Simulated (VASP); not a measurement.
Wanted: the native input for a VASP 6.6.1 run.

| Property | Result |
| --- | --- |
| Task | relaxation of cell and atoms |
| Functional | r2SCAN |
| Potentials or basis | VASP PAW PBE potentials, release 64 (B, N) |
| Cutoff | 660 eV |
| k mesh | 10 × 10 × 10 |
| Occupations | gaussian, width 0.1 eV |
| Spin | no spin polarisation |
| Target pressure | 51.9 GPa |
| Dipole correction | no |
| Further INCAR settings | ALGO = Normal; EDIFF = 1e-07; IBRION = 2; EDIFFG = -0.05; NSW = 80; ISIF = 3 |

BN:

```
B N
1.0
     0.00000    1.80750    1.80750
     1.80750    0.00000    1.80750
     1.80750    1.80750    0.00000
B N
1 1
Direct
  0.00000 0.00000 0.00000
  0.25000 0.25000 0.25000
```

The input as run:

POSCAR

```
BN
1.0
    0.0000000000      1.8075000000      1.8075000000
    1.8075000000      0.0000000000      1.8075000000
    1.8075000000      1.8075000000      0.0000000000
B N
1 1
Direct
    0.0000000000      0.0000000000      0.0000000000
    0.2500000000      0.2500000000      0.2500000000
```

INCAR.step1

```
ALGO = Normal
EDIFF = 1E-5
EDIFFG = -0.005
ENCUT = 660
GGA = PE
GGA_COMPAT = False
IBRION = 2
ISIF = 3
ISMEAR = 0
LASPH = True
LCHARG = False
LREAL = False
LWAVE = True
NELM = 120
NELMIN = 4
NSW = 100
PREC = Accurate
SIGMA = 0.1
```

INCAR.step2

```
ALGO = Normal
EDIFF = 1E-7
EDIFFG = -0.05
ENCUT = 660
GGA_COMPAT = False
IBRION = 2
ISIF = 3
ISMEAR = 0
ISTART = 1
LASPH = True
LCHARG = False
LMIXTAU = True
LREAL = False
LWAVE = False
METAGGA = R2SCAN
NELM = 120
NELMIN = 4
NSW = 80
PREC = Accurate
PSTRESS = 519.0
SIGMA = 0.1
```

KPOINTS

```
k-points
0
Gamma
  10 10 10
```

Potentials or basis: VASP PAW PBE potentials, release 64 (B, N).

Command:

```bash
$ cat potpaw_PBE.64/B/POTCAR potpaw_PBE.64/N/POTCAR > POTCAR
$ cp INCAR.step1 INCAR
$ mpirun -np 1 vasp_std > vasp.out
$ cp INCAR.step2 INCAR
$ mpirun -np 1 vasp_std > vasp.out
```

Results of the run:

* Relaxed volume: 5.29 Å³/atom
* Relaxed cell: a = 2.465 Å, b = 2.465 Å, c = 2.465 Å, α = 60.00°, β = 60.00°, γ = 60.00°
* Space group after relaxing (to 0.1 Å): F-43m (No. 216)
* Energy change on relaxing (the run minimises the enthalpy): +89.1 meV/atom
* Ionic steps: 4
* Pressure after relaxing: 51.4 GPa
* Band gap on the k mesh: 5.10 eV (least direct gap 10.06 eV)

Caveat: the cell is relaxed towards a set pressure, so the run minimises the enthalpy, not the energy; the PAW data sets were made with another functional, which shifts forces and pressure a little.

Run time: 110 s on 1 thread of Intel Xeon 8481C, with other jobs on the host, peak memory 0.14 GiB.
